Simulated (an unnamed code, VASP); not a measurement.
**Two plane-wave programs on Pd3PtSe8**

```
CELL_PARAMETERS angstrom
5.76538 0.00150 -0.00297
-0.00324 5.92405 -0.00781
-0.05176 -0.04476 8.95918
ATOMIC_POSITIONS crystal
Pd 0.00000 0.00000 0.00000
Pd 0.50000 0.00000 0.50000
Pd 0.50000 0.50000 0.00000
Pt 0.00000 0.50000 0.50000
Se 0.11154 0.87914 0.58312
Se 0.38967 0.12055 0.08258
Se 0.61277 0.61917 0.41758
Se 0.88815 0.37954 0.91746
Se 0.88846 0.12086 0.41688
Se 0.61033 0.87945 0.91742
Se 0.38723 0.38083 0.58242
Se 0.11185 0.62046 0.08254
```

Alike in both runs: functional PBE; k mesh 6 × 6 × 4; occupations gaussian, width 0.02 eV; no spin polarisation.

The unnamed code relaxed the structure, and its values are those at the end. VASP's run is a single point on that final structure, the one shown.

|  | VASP | unnamed code |
| --- | --- | --- |
| version | VASP 6.6.1 | unnamed code |
| potentials or method | VASP PAW PBE potentials, release 64 (Pd, Pt, Se) | scalar-relativistic, plane waves, PAW |
| plane-wave cutoff (eV) | 500 | 420 |
| valence electrons in the cell | 88 | 200 |

The unnamed code gave:

- gap on the k mesh at the Fermi level (eV): 0.78
- least direct gap on the mesh (eV): 1.09
- pressure (GPa): 0.0
- rms of the force components (eV/Å): 0.001

Which values does VASP return?

gap on the k mesh at the Fermi level (eV): 0.75; least direct gap on the mesh (eV): 1.08; pressure (GPa): 0.1; rms of the force components (eV/Å): 0.009.

VASP's potentials hold 88 valence electrons a cell and the unnamed code's 200, so a difference there can come from the potentials and not from the codes.

Neither program's run includes spin-orbit coupling.

How long it took:

- unnamed code: 5.1 min of wall time on 4 threads of an Arm Neoverse V2, started by `dft run input.yaml --threads 4 --pin off --max-ram 8192MiB --backend cpu --events-out ev --progress --plain --runs-dir out`.

Each time is that of a single run on a host shared with other jobs, which can slow it. The unnamed code's time covers its whole relaxation, of 6 steps. The unnamed code was a development build. These times show the scale of the cost.
